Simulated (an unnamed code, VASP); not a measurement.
Pt in VASP and in the unnamed code

```xyz
4
Lattice="2.7083 0.0000 0.0000 -1.3541 2.3455 0.0000 0.0000 0.0000 9.3530" Properties=species:S:1:pos:R:3 pbc="T T T"
Pt    1.2501    0.8078    3.5074
Pt    1.2501    0.8078    8.1839
Pt    0.1040    1.5376    1.1691
Pt    0.1040    1.5376    5.8456
```

Change from the starting cell: mode 1 frozen in at -0.104 Å and mode 2 at +0.026 Å (largest displacements).

Alike in both runs: task single point; functional LDA; k mesh 18 × 18 × 6; occupations gaussian, width 0.15 eV; no spin polarisation.

```csv
,VASP,unnamed code
version,VASP 6.6.1,unnamed code
potentials or method,"VASP PAW LDA potentials, release 64 (Pt), cutoff 520 eV","scalar-relativistic, plane waves, PAW"
valence electrons in the cell,40,72
```

VASP gave:

- gap on the k mesh at the Fermi level (eV): none
- pressure (GPa): 1.7
- traceless stress, the component that is largest in VASP (GPa): -1.25
- rms of the force components (eV/Å): 0.089

**Question.** Which values does the unnamed code return?

**Answer.** gap on the k mesh at the Fermi level (eV): none; pressure (GPa): 0.7; traceless stress, the component that is largest in VASP (GPa): -1.38; rms of the force components (eV/Å): 0.087.

LDA's correlation is that of Perdew and Zunger in VASP and of Perdew and Wang (1992) in the unnamed code. Atom by atom the forces differ by 0.003 eV/Å (rms over components). A gap of «none» marks a metal or a gap that the smearing closes. VASP's potentials hold 40 valence electrons a cell and the unnamed code's 72, so a difference there can come from the potentials and not from the codes.

Spin-orbit coupling is off throughout.

Time and hardware:

|  | VASP | unnamed code |
| --- | --- | --- |
| wall time | not given | 20 s |
| run on | 1 core | 4 threads |
| processor | Intel Xeon Platinum 8375C (Ice Lake) | Arm Neoverse V1 |
| launch command | `mpirun -np 1 vasp_std > vasp.out` | `dft run input.yaml --threads 4 --pin off --max-ram 8192MiB --backend cpu --events-out ev --progress --plain --runs-dir out` |

Each time is that of a single run on a shared host, so it is rough. A time includes anything else that the run computed. The unnamed code was a development build. These times show the scale of the cost.
